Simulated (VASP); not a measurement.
Here is a VASP 6.6.1 calculation.

INCAR

```
PREC = Accurate
ENCUT = 520
EDIFF = 1E-6
ISMEAR = 0
SIGMA = 0.1
LREAL = False
LASPH = True
NELM = 150
ALGO = Fast
ISIF = 2
LWAVE = False
LCHARG = False
ISPIN = 2
MAGMOM = 0 0 0 0 0 1
LORBIT = 11
LMAXMIX = 4
GGA = PE
NBANDS = 43
```

File KPOINTS:

```
Automatic mesh
0
Gamma
  4 4 4
```

The input POSCAR:

```
Y5N
1.0
    0.0000000000      4.0461876000      4.0461876000
    4.0461876000      0.0000000000      4.0461876000
    4.0461876000      4.0461876000      0.0000000000
Y N
5 1
Direct
    0.3719714300      0.8760095200      0.8760095200
    0.8760095200      0.8760095200      0.8760095200
    0.2500000000      0.2500000000      0.2500000000
    0.8760095200      0.8760095200      0.3719714300
    0.8760095200      0.3719714300      0.8760095200
    0.5000000000      0.5000000000      0.5000000000
```

Potentials or basis: VASP PAW PBE potentials, release 64 (Y_sv, N).

The run is started by

```bash
$ cat potpaw_PBE.64/Y_sv/POTCAR potpaw_PBE.64/N/POTCAR > POTCAR
$ mpirun -np 1 vasp_std > vasp.out
```

Q: What does it give for the band gap on the k mesh?

A: Zero (filled and empty bands overlap).

Q: Estimate the net moment.

A: 0.00 μB per cell.

Forces in eV/Å, atoms in the order of the input:
```
Y   -0.271  0.271  0.271
Y   -0.271 -0.271 -0.271
Y    0.000  0.000  0.000
Y    0.271  0.271 -0.271
Y    0.271 -0.271  0.271
N    0.000  0.000  0.000
```

Timing: the PBE single point behind this (6 atoms in its input) needed 6.3 min on one MPI rank of virtual AMD Turin. The host was shared with other jobs, which can slow a run.
